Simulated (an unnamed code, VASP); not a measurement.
# Two plane-wave programs on CdSiN2

```
CELL_PARAMETERS angstrom
3.11732 0.00000 0.00000
-1.55866 2.69968 0.00000
0.00000 0.00000 5.74459
ATOMIC_POSITIONS crystal
Cd 0.33333 0.66667 0.01073
Si 0.66667 0.33333 0.52360
N 0.33333 0.66667 0.40993
N 0.66667 0.33333 0.80574
```

Alike in both runs: task single point; functional PBE; k mesh 12 × 12 × 4; occupations fermi-dirac, width 0.02 eV; no spin polarisation.

```csv
,VASP,unnamed code
version,VASP 6.6.1,unnamed code
potentials or method,"VASP PAW PBE potentials, release 64 (Cd, Si, N)","plane waves, PAW"
plane-wave cutoff (eV),600,420
valence electrons in the cell,26,34
```

|  | VASP | unnamed code | unnamed code less VASP |
| --- | --- | --- | --- |
| pressure (GPa) | 5.5 | 4.5 | -0.94 |
| traceless stress, the component that is largest in VASP (GPa) | 1.07 | 1.09 | +0.022 |
| rms of the force components (eV/Å) | 0.129 | 0.136 | +0.0069 |

Atom by atom the forces differ by 0.061 eV/Å (rms over components). The functional is the same, so the differences come from potentials, cutoffs and numerics. VASP's potentials hold 26 valence electrons a cell and the unnamed code's 34, so a difference there can come from the potentials and not from the codes.

Run times:

- unnamed code: 9.7 s of wall time on 4 threads of an Intel Xeon at 2.5 GHz (Skylake/Cascade Lake), started by `dft run input.yaml --threads 4 --pin off --max-ram 4608MiB --backend cpu --events-out ev --progress --plain --runs-dir out`.

Each time is that of a single run on a shared host, so it is rough. A time includes anything else that the run computed. The unnamed code was a development build.
